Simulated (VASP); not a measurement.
## SiC: relaxation of cell and atoms with PBE

Crystal: SiC.

```
Si C
1.0
     0.00000    1.96819    1.96819
     1.96819    0.00000    1.96819
     1.96819    1.96819    0.00000
Si C
1 1
Cartesian
  0.0000 0.0000 0.0000
  0.9841 0.9841 0.9841
```

| Item | Value |
| --- | --- |
| Program | VASP 6.6.1 |
| Task | relaxation of cell and atoms |
| Functional | PBE |
| Potentials or basis | VASP PAW PBE potentials, release 64 (Si, C) |
| Cutoff | 600 eV |
| k mesh | 16 × 16 × 16 |
| Occupations | gaussian, width 0.02 eV |
| Spin | no spin polarisation |
| Target pressure | 75 GPa |
| Dipole correction | no |
| Further INCAR settings | ALGO = Normal; EDIFF = 1e-07; IBRION = 2; EDIFFG = -0.004; NSW = 70; ISIF = 3 |

```json
{"Relaxed volume": "8.35 Å³/atom", "Relaxed cell": "a = 2.870 Å, b = 2.870 Å, c = 2.870 Å, α = 60.00°, β = 60.00°, γ = 60.00°", "Space group after relaxing (to 0.1 Å)": "F-43m (No. 216)", "Energy change on relaxing (the run minimises the enthalpy)": "-447.5 meV/atom", "Ionic steps": "16", "Pressure after relaxing": "75.0 GPa", "Band gap on the k mesh": "1.13 eV (least direct gap 4.72 eV)"}
```

Step by step:
```csv
step,energy change (eV),largest force (eV/Å),pressure (GPa),volume (Å³)
1,0.0000,0.0000,124.47,15.25
2,-1.7317,0.0000,-0.60,21.06
3,-0.9577,0.0000,71.26,16.85
4,-0.8999,0.0000,74.75,16.72
5,-0.8856,0.0000,75.60,16.69
6,-0.8861,0.0000,75.58,16.69
7,-0.8873,0.0000,75.51,16.69
8,-0.8873,0.0000,75.51,16.69
9,-0.8873,0.0000,75.51,16.69
10,-0.8874,0.0000,75.50,16.69
11,-0.8875,0.0000,75.49,16.69
12,-0.8877,0.0000,75.48,16.69
13,-0.8882,0.0000,75.45,16.69
14,-0.8892,0.0000,75.39,16.70
15,-0.8911,0.0000,75.28,16.70
16,-0.8950,0.0000,75.04,16.71
```

Final structure:
```
CELL_PARAMETERS angstrom
0.00000 2.02910 2.02910
2.02910 0.00000 2.02910
2.02910 2.02910 0.00000
ATOMIC_POSITIONS crystal
Si 0.00000 0.00000 0.00000
C 0.25000 0.25000 0.25000
```

Levels at points of the mesh, in eV from the valence-band top:
| k point | band 1 | band 2 | band 3 | band 4 | band 5 | band 6 | band 7 | band 8 |
| --- | --- | --- | --- | --- | --- | --- | --- | --- |
| (0.00, 0.00, 0.00) | -17.18 | 0.00 | 0.00 | 0.00 | 8.80 | 8.97 | 8.97 | 8.97 |
| (0.50, 0.00, 0.00) | -12.74 | -9.80 | -1.08 | -1.08 | 7.49 | 8.15 | 8.15 | 11.27 |
| (0.50, 0.50, 0.00) | -11.07 | -8.55 | -3.59 | -3.59 | 1.13 | 5.15 | 16.66 | 16.66 |

Wall time 79 s on 1 thread of Intel Xeon 8481C (shared host), peak memory 0.15 GiB.

Caveat: the cell is relaxed towards a set pressure, so the run minimises the enthalpy, not the energy. PBE usually gives volumes a little too large and moduli too small.
